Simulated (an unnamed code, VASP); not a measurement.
# Rb2Nb in VASP and in the unnamed code

The input INCAR:

```
  ALGO = Normal
  EDIFF = 1E-6
  EDIFFG = -0.04
  ENCUT = 600
  GGA = PE
  IBRION = 2
  ISIF = 3
  ISMEAR = 0
  LASPH = T
  LCHARG = F
  LREAL = F
  LWAVE = F
  NELM = 60
  NSW = 90
  PREC = Accurate
  SIGMA = 0.1
```

Contents of KPOINTS:

```
k-points
0
Gamma
  6 6 6
```

The input POSCAR:

```
Rb2Nb
1.0
   -2.5052548209      2.5052548209      4.1088755160
    2.5052548209     -2.5052548209      4.1088755160
    2.5052548209      2.5052548209     -4.1088755160
Rb Nb
2 1
Direct
    0.5930000000      0.5930000000      0.0000000000
    0.4070000000      0.4070000000      0.0000000000
    0.0000000000      0.0000000000      0.0000000000
```

Input for the unnamed code:

```yaml
crystal:
  lattice:
    - [-2.5052548209, 2.5052548209, 4.108875516]
    - [2.5052548209, -2.5052548209, 4.108875516]
    - [2.5052548209, 2.5052548209, -4.108875516]
  atoms:
    - { symbol: Rb, position: [0.593, 0.593, 0.0] }
    - { symbol: Rb, position: [0.407, 0.407, 0.0] }
    - { symbol: Nb, position: [0.0, 0.0, 0.0] }
basis:
  ecutwfc: 420
kpoints:
  mp_grid: { grid: [6, 6, 6] }
hamiltonian:
  xc: pbe
scf:
  occupations: { method: gaussian, width: 0.1 }
  lower_state_search: "off"
output:
  forces: true
  stress: true
  eigenvalues: true
relax:
  adjacent_minimum: "off"
  f_tol: 0.04
  max_steps: 70
  cell: { stress_tol: 0.4 }
```

Alike in both runs: task relaxation of cell and atoms; functional PBE; k mesh 6 × 6 × 6; occupations gaussian, width 0.1 eV; no spin polarisation.

|  | VASP | unnamed code |
| --- | --- | --- |
| version | VASP 6.6.1 | unnamed code |
| potentials or method | VASP PAW PBE potentials, release 64 (Rb_sv, Nb_sv), cutoff 600 eV | scalar-relativistic, plane waves, PAW |
| valence electrons in the cell | 31 | 31 |

|  | VASP | unnamed code | unnamed code less VASP |
| --- | --- | --- | --- |
| gap on the k mesh at the Fermi level, each at its own relaxed structure (eV) | none | none | - |
| relaxed volume (Å³/atom) | 28.51 | 38.77 | +10.262 |
| relaxed cell length with the largest relative difference (Å) | 8.720 | 10.909 | +2.1883 |

A gap of «none» marks a metal or a gap that the smearing closes. One of these differences is far larger than is usual between the two programs; its cause wasn't traced.

Noted on VASP's run: the volume moved by over 15 %.

Time and hardware:

|  | VASP | unnamed code |
| --- | --- | --- |
| wall time | not given | 198 s |
| run on | 1 core | 1 thread |
| processor | Intel Xeon 6975P-C (Granite Rapids) | Intel Xeon Platinum 8488C (Sapphire Rapids) |
| launch command | `mpirun -np 1 vasp_std > vasp.out` | `dft run input.yaml --threads 1 --pin off --max-ram 2560MiB --backend cpu --events-out ev --progress --plain --runs-dir out` |

Each run was timed once on a shared host, so it is rough. The unnamed code's time covers its whole relaxation, of 42 steps. The unnamed code was a development build. These times show the scale of the cost.
